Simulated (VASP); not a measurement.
Crystal: CuI.

```
Cu I
1.0
     0.00000    3.00000    3.00000
     3.00000    0.00000    3.00000
     3.00000    3.00000    0.00000
Cu I
1 1
Direct
  0.00000 0.00000 0.00000
  0.25000 0.25000 0.25000
```

* Program: VASP 6.6.1
* Task: relaxation of cell and atoms
* Functional: PBE
* Potentials or basis: VASP PAW PBE potentials, release 64 (Cu, I)
* Cutoff: 600 eV
* k mesh: 8 × 8 × 8
* Occupations: gaussian, width 0.02 eV
* Spin: no spin polarisation

At the start: pressure 1.8 GPa; volume 27.00 Å³/atom.

Task: Where does the relaxation end?

Result: Over 3 steps the energy falls by 5.9 meV/atom and the volume is 28.12 Å³/atom (+4.2 %); space group F-43m (No. 216, to 0.1 Å) before and after.

Step by step:
| step | energy change (eV) | largest force (eV/Å) | pressure (GPa) | volume (Å³) |
| --- | --- | --- | --- | --- |
| 1 | 0.0000 | 0.0000 | 1.75 | 54.00 |
| 2 | -0.0117 | 0.0000 | -0.07 | 56.34 |
| 3 | -0.0117 | 0.0000 | 0.00 | 56.24 |

Final structure:
```
Cu I
1.0
     0.00000    3.04095    3.04095
     3.04095    0.00000    3.04095
     3.04095    3.04095    0.00000
Cu I
1 1
Direct
  0.00000 0.00000 0.00000
  0.25000 0.25000 0.25000
```

Run time: the PBE cell relaxation behind this (2 atoms in its input) took 90 s of wall time on one MPI rank of Intel Xeon 8481C. Launch command: `mpirun -np 1 vasp_std > vasp.out`. The host was shared with other jobs, which can slow a run.
